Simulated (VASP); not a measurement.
# HfS2 in VASP: single point with PBE+D4

Aim: the single point of HfS2 with PBE+D4.

Everything below comes from runs of VASP 6.6.1. Logs are shortened: lines on timing, memory, paths and dates and some standing lists are left out, and cuts for length are marked.

### 1 The cell of the first run

The cell holds a slab with vacuum, 3 atoms: a = 3.582 Å, b = 3.582 Å, c = 23.540 Å, α = 90.00°, β = 90.00°, γ = 120.00°.

### 2 Single point, PBE+D4

The input, INCAR:

```
PREC = Accurate ; ENCUT = 400
EDIFF = 1E-6 ; ISMEAR = 0
SIGMA = 0.04 ; LREAL = False
LASPH = True ; NELM = 120
ALGO = Normal ; ISIF = 2
LWAVE = False ; LCHARG = False
LDIPOL = True ; IDIPOL = 3
DIPOL = 0.5 0.5 0.384 ; GGA = PE
IVDW = 13 ; NBANDS = 18
GGA_COMPAT = False ; NELMDL = -8
```

The input, KPOINTS:

```
regular mesh
0
Gamma
  12 12 1
```

The input, POSCAR:

```
HfS2
1.0
    3.5821244920      0.0000000000      0.0000000000
   -1.7910622460      3.1022108095      0.0000000000
    0.0000000000      0.0000000000     23.5400000000
S Hf
2 1
Direct
    0.3333333333      0.6666666667      0.3217246270
    0.6666666667      0.3333333333      0.4465801820
    0.0000000000      0.0000000000      0.3841879438
```

Potentials or basis: VASP PAW PBE potentials, release 64 (S, Hf_pv).

Started as:

```console
> cat potpaw_PBE.64/S/POTCAR potpaw_PBE.64/Hf_pv/POTCAR > POTCAR
> mpirun -np 1 vasp_std > vasp.out
```

OUTCAR:

```text
PREC = Accurate
   ENCUT = 400
   EDIFF = 1E-6
   ISMEAR = 0
   LREAL = False
   LASPH = True
   NELM = 120
   ISIF = 2
   GGA = PE
   IVDW = 13
   NELMDL = -8

 ion  position               nearest neighbor table
   1  0.333  0.667  0.322-   3 2.54   3 2.54   3 2.54
   2  0.667  0.333  0.447-   3 2.54   3 2.54   3 2.54
   3  0.000  0.000  0.384-   2 2.54   2 2.54   2 2.54   1 2.54   1 2.54   1 2.54

  LATTYP: Found a hexagonal cell.
 ALAT       =     3.5821244920
 C/A-ratio  =     6.5715192346

  Lattice vectors:

 A1 = (   3.5821244920,   0.0000000000,   0.0000000000)
 A2 = (  -1.7910622460,   3.1022108095,   0.0000000000)
 A3 = (   0.0000000000,   0.0000000000,  23.5400000000)

Analysis of symmetry for initial positions (statically):
=====================================================================
 Subroutine PRICEL returns:
 Original cell was already a primitive cell.

 Routine SETGRP: Setting up the symmetry group for a
 hexagonal supercell.

 Subroutine GETGRP returns: Found  6 space group operations
 (whereof  6 operations were pure point group operations)
 out of a pool of 24 trial point group operations.

The static configuration has the point symmetry C_3v.

Analysis of symmetry for dynamics (positions and initial velocities):
=====================================================================
 Subroutine PRICEL returns:
 Original cell was already a primitive cell.

 Routine SETGRP: Setting up the symmetry group for a
 hexagonal supercell.

 Subroutine GETGRP returns: Found  6 space group operations
 (whereof  6 operations were pure point group operations)
 out of a pool of 24 trial point group operations.

The dynamic configuration has the point symmetry C_3v.

 Subroutine INISYM returns: Found  6 space group operations
 (whereof  6 operations are pure point group operations),
 and found     1 'primitive' translations

----------------------------------------------------------------------------------------

                                     Primitive cell

  volume of cell :     261.5884

  direct lattice vectors                    reciprocal lattice vectors
     3.582124492  0.000000000  0.000000000     0.279163944  0.161175378  0.000000000
    -1.791062246  3.102210809  0.000000000     0.000000000  0.322350756  0.000000000
     0.000000000  0.000000000 23.540000000     0.000000000  0.000000000  0.042480884

  length of vectors
     3.582124492  3.582124492 23.540000000     0.322350756  0.322350756  0.042480884

  position of ions in fractional coordinates (direct lattice)
     0.333333333  0.666666667  0.321724627
     0.666666667  0.333333333  0.446580182
     0.000000000  0.000000000  0.384187944

  ion indices of the primitive-cell ions
   primitive index   ion index
                 1           1
                 2           2
                 3           3

----------------------------------------------------------------------------------------

 KPOINTS: regular mesh

Automatic generation of k-mesh.
 Grid dimensions read from file:
 generate k-points for:   12   12    1

 Generating k-lattice:

  Cartesian coordinates                     Fractional coordinates (reciprocal lattice)
     0.023263662  0.013431282  0.000000000     0.083333333  0.000000000  0.000000000
     0.000000000  0.026862563  0.000000000     0.000000000  0.083333333  0.000000000
     0.000000000  0.000000000  0.042480884     0.000000000  0.000000000  1.000000000

  Length of vectors
     0.026862563  0.026862563  0.042480884

  Shift w.r.t. Gamma in fractional coordinates (k-lattice)
     0.000000000  0.000000000  0.000000000

 Subroutine IBZKPT returns following result:
 ===========================================

 Found     19 irreducible k-points:

 Following reciprocal coordinates:
            Coordinates               Weight
  0.000000  0.000000  0.000000      1.000000
  0.083333 -0.000000  0.000000      6.000000
  0.166667 -0.000000  0.000000      6.000000
  0.250000 -0.000000  0.000000      6.000000
  0.333333 -0.000000  0.000000      6.000000
  0.416667 -0.000000  0.000000      6.000000
[... 11 lines left out ...]
  0.333333  0.250000  0.000000     12.000000
  0.333333  0.333333  0.000000      2.000000
   k-points           NKPTS =     19   k-points in BZ     NKDIM =     19   number of bands    NBANDS=     18
   number of dos      NEDOS =    301   number of ions     NIONS =      3
   total plane-waves  NPLWV =  92160
   dimension x,y,z NGX =    24 NGY =   24 NGZ =  160
   dimension x,y,z NGXF=    48 NGYF=   48 NGZF=  320
   ions per type =               2   1
   NGX,Y,Z   is equivalent  to a cutoff of  11.14, 11.14, 11.30 a.u.
   NGXF,Y,Z  is equivalent  to a cutoff of  22.28, 22.28, 22.60 a.u.
 SYSTEM =  unknown system
   PREC   = accura    normal or accurate (medium, high low for compatibility)
   ISTART =      0    job   : 0-new  1-cont  2-samecut
   ICHARG =      2    charge: 1-file 2-atom 10-const
   ISPIN  =      1    spin polarized calculation?
   LNONCOLLINEAR =      F non collinear calculations
   LSORBIT =      F    spin-orbit coupling
   LASPH  =      T    aspherical Exc in radial PAW
   ENCUT  =  400.0 eV  29.40 Ry    5.42 a.u.   5.84  5.84 38.39*2*pi/ulx,y,z
   NELM   =    120;   NELMIN=  2; NELMDL= -8     # of ELM steps
   EDIFF  = 0.1E-05   stopping-criterion for ELM
   LREAL  =      F    real-space projection
   EDIFFG = 0.1E-04   stopping-criterion for IOM
   NSW    =      0    number of steps for IOM
   IBRION =     -1    ionic relax: 0-MD 1-quasi-New 2-CG
   NFREE  =      0    steps in history (QN), initial steepest desc. (CG)
   ISIF   =      2    stress and relaxation
   ISYM   =      2    0-nonsym 1-usesym 2-fastsym
   POTIM  = 0.5000    time-step for ionic-motion
   TEBEG  =    0.0;   TEEND  =   0.0 temperature during run
   PSTRESS=    0.0 pullay stress
   NELECT =      22.0000    total number of electrons
   NUPDOWN=      -1.0000    fix difference up-down
   EMIN   =  10.00;   EMAX   =-10.00  energy-range for DOS
   EFERMI =   0.00;   METHOD = LEGACY
   ISMEAR =     0;   SIGMA  =   0.04  broadening in eV -4-tet -1-fermi 0-gaus
   EFERMI_NEDOS =   21; number of points for ismear=-14 and -15
   IALGO  =     38    algorithm
   IMIX   =      4    mixing-type and parameters
     AMIX     =   0.40;   BMIX     =  1.00
     AMIX_MAG =   1.60;   BMIX_MAG =  1.00
  volume/ion in A,a.u.               =      87.20       588.43
  Fermi-wavevector in a.u.,A,eV,Ry     =   0.717259  1.355424  6.999667  0.514461
  Thomas-Fermi vector in A             =   1.805893
   LORBIT       =      0    0 simple, 1 ext, 2 COOP (PROOUT), +10 PAW based schemes
   GGA     = PE    functional components
   LHFCALC =     F    Hartree Fock is set to
   AEXX    =    0.0000 exact exchange contribution
   IVDW    =    13    specifies the selected vdW correction
   LEPSILON=     F    determine dielectric tensor
   LRPA    =     F    only Hartree local field effects (RPA)
 non-spin polarized calculation
 Gauss-broadening in eV      SIGMA  =   0.04
  energy-cutoff  :      400.00
  volume of cell :      261.59
 maximum number of plane-waves:      4780
 NGX is ok and might be reduce to    24
   NGX = 11   NGY = 11   NGZ = 77

 dipolmoment           0.000000      0.000000      0.000038 electrons x Angstroem

 number of electron      22.0000000 magnetization

 dipolmoment           0.000000      0.000000     -0.000342 electrons x Angstroem

 Free energy of the ion-electron system (eV)
  ---------------------------------------------------
  ext. energy  EPLUGINS =         0.00000000
  ---------------------------------------------------
  free energy    TOTEN  =       -22.90180019 eV

  energy without entropy =      -22.90180019  energy(sigma->0) =      -22.90180019

 E-fermi :  -3.6350     XC(G=0):  -2.8665

 val. band max:       -3.8370737149   @ k =   0.0000   0.0000   0.0000
 cond. band min:      -2.7340256329   @ k =   0.5000  -0.0000   0.0000
 fundamental gap:      1.1030480821
 Fermi energy:        -3.6350092427

 k-point     1 :       0.0000    0.0000    0.0000
  band No.  band energies     occupation
      1     -34.4804      2.00000
      2     -34.3640      2.00000
      3     -34.3640      2.00000
      4     -16.8040      2.00000
      5     -15.4123      2.00000
      6      -8.1046      2.00000
[... 10 lines left out ...]
     17       1.8349      0.00000
     18       2.0539      0.00000

 k-point     2 :       0.0833   -0.0000    0.0000
  band No.  band energies     occupation
      1     -34.4775      2.00000
      2     -34.3790      2.00000
      3     -34.3673      2.00000
      4     -16.7199      2.00000
      5     -15.4150      2.00000
      6      -8.0096      2.00000
[... 10 lines left out ...]
     17       1.7975      0.00000
     18       2.2203      0.00000

 k-point     3 :       0.1667   -0.0000    0.0000
  band No.  band energies     occupation
      1     -34.4696      2.00000
      2     -34.4197      2.00000
      3     -34.3765      2.00000
      4     -16.4836      2.00000
      5     -15.4213      2.00000
      6      -7.7529      2.00000
[... 10 lines left out ...]
     17       2.2845      0.00000
     18       2.6338      0.00000

 k-point     4 :       0.2500   -0.0000    0.0000
  band No.  band energies     occupation
      1     -34.4756      2.00000
      2     -34.4578      2.00000
      3     -34.3890      2.00000
      4     -16.1466      2.00000
      5     -15.4211      2.00000
      6      -7.5609      2.00000
[... 10 lines left out ...]
     17       2.9040      0.00000
     18       3.1770      0.00000

 k-point     5 :       0.3333   -0.0000    0.0000
  band No.  band energies     occupation
      1     -34.5295      2.00000
      2     -34.4472      2.00000
      3     -34.4015      2.00000
      4     -15.8217      2.00000
      5     -15.3719      2.00000
      6      -7.9543      2.00000
[... 10 lines left out ...]
     17       2.8974      0.00000
     18       3.7000      0.00000

 k-point     6 :       0.4167   -0.0000    0.0000
  band No.  band energies     occupation
      1     -34.5688      2.00000
      2     -34.4392      2.00000
      3     -34.4106      2.00000
      4     -15.6718      2.00000
      5     -15.2139      2.00000
      6      -8.4985      2.00000
[... 10 lines left out ...]
     17       2.9187      0.00000
     18       2.9972      0.00000

 k-point     7 :       0.5000   -0.0000    0.0000
  band No.  band energies     occupation
      1     -34.5831      2.00000
      2     -34.4362      2.00000
      3     -34.4139      2.00000
      4     -15.6468      2.00000
      5     -15.1165      2.00000
      6      -8.7199      2.00000
[... 10 lines left out ...]
     17       2.5031      0.00000
     18       3.6944      0.00000

 k-point     8 :       0.0833    0.0833    0.0000
  band No.  band energies     occupation
      1     -34.4721      2.00000
      2     -34.4061      2.00000
      3     -34.3744      2.00000
      4     -16.5595      2.00000
      5     -15.4197      2.00000
      6      -7.8304      2.00000
[... 10 lines left out ...]
     17       2.1617      0.00000
     18       2.5080      0.00000
[... 124 lines left out ...]
     17       3.7124      0.00000
     18       4.0376      0.00000

 k-point    15 :       0.3333    0.1667    0.0000
  band No.  band energies     occupation
      1     -34.5547      2.00000
      2     -34.4436      2.00000
      3     -34.4357      2.00000
      4     -15.5235      2.00000
      5     -15.2598      2.00000
      6      -8.2087      2.00000
[... 10 lines left out ...]
     17       3.4412      0.00000
     18       3.9177      0.00000

 k-point    16 :       0.4167    0.1667    0.0000
  band No.  band energies     occupation
      1     -34.5642      2.00000
      2     -34.4489      2.00000
      3     -34.4339      2.00000
      4     -15.5106      2.00000
      5     -15.1671      2.00000
      6      -8.3840      2.00000
[... 10 lines left out ...]
     17       3.5588      0.00000
     18       3.8610      0.00000

 k-point    17 :       0.2500    0.2500    0.0000
  band No.  band energies     occupation
      1     -34.5411      2.00000
      2     -34.4573      2.00000
      3     -34.4360      2.00000
      4     -15.4003      2.00000
      5     -15.3895      2.00000
      6      -7.9116      2.00000
[... 10 lines left out ...]
     17       4.0115      0.00000
     18       4.2605      0.00000

 k-point    18 :       0.3333    0.2500    0.0000
  band No.  band energies     occupation
      1     -34.5429      2.00000
      2     -34.4795      2.00000
      3     -34.4325      2.00000
      4     -15.3853      2.00000
      5     -15.2433      2.00000
      6      -7.9951      2.00000
[... 10 lines left out ...]
     17       4.0149      0.00000
     18       4.4692      0.00000

 k-point    19 :       0.3333    0.3333    0.0000
  band No.  band energies     occupation
      1     -34.5157      2.00000
      2     -34.5156      2.00000
      3     -34.4311      2.00000
      4     -15.2891      2.00000
      5     -15.2825      2.00000
      6      -7.6536      2.00000
[... 10 lines left out ...]
     17       4.0781      0.00000
     18       5.3263      0.00000

------------------------ aborting loop because EDIFF is reached ----------------------------------------

 vacuum level on the upper side and lower side of the slab       (xc-potential included)        -0.103        -0.095

  DFT-D4 for vdW energy calculation

  Edisp (eV):   -0.59984

  FORCE on cell =-STRESS in cart. coord.  units (eV):
  Direction    XX          YY          ZZ          XY          YZ          ZX
  --------------------------------------------------------------------------------------
  -------------------------------------------------------------------------------------
  Total       0.59168     0.59168    -0.19344    -0.00000     0.00000     0.00000
  in kB       3.62394     3.62394    -1.18477    -0.00000     0.00000     0.00000
  external pressure =        2.02 kB  Pullay stress =        0.00 kB

 VOLUME and BASIS-vectors are now :
 -----------------------------------------------------------------------------
  energy-cutoff  :      400.00
  volume of cell :      261.59
      direct lattice vectors                 reciprocal lattice vectors
     3.582124492  0.000000000  0.000000000     0.279163944  0.161175378  0.000000000
    -1.791062246  3.102210809  0.000000000     0.000000000  0.322350756  0.000000000
     0.000000000  0.000000000 23.540000000     0.000000000  0.000000000  0.042480884

 POSITION                                       TOTAL-FORCE (eV/Angst)
 -----------------------------------------------------------------------------------
     -0.00000      2.06814      7.57340         0.000000      0.000000      0.067344
      1.79106      1.03407     10.51250         0.000000      0.000000     -0.051848
      0.00000      0.00000      9.04378        -0.000000      0.000000     -0.015496
 -----------------------------------------------------------------------------------
    total drift:                               -0.000000      0.000000     -0.000323

  FREE ENERGIE OF THE ION-ELECTRON SYSTEM (eV)
  ---------------------------------------------------
  free  energy   TOTEN  =       -23.5016376964 eV

  energy  without entropy=      -23.5016376964  energy(sigma->0) =      -23.50163770

 vacuum level on the upper side and lower side of the slab         2.321         2.328
```

Run time: 2.5 min. Hardware: 1 thread of Intel Xeon 8481C, shared host; peak memory 0.29 GiB.

Results:

```yaml
Free_energy: -23.5016 eV
Largest_force: 0.067 eV/Å
Band_gap_on_the_k_mesh: 1.10 eV (least direct gap 2.06 eV)
Dispersion_energy_per_atom: -0.200 eV
```

Forces on the atoms (eV/Å):
```
S    0.000  0.000  0.067
S    0.000  0.000 -0.052
Hf   0.000  0.000 -0.015
```

Caveat: spin-orbit coupling is left out, which moves the levels of the heavy elements.
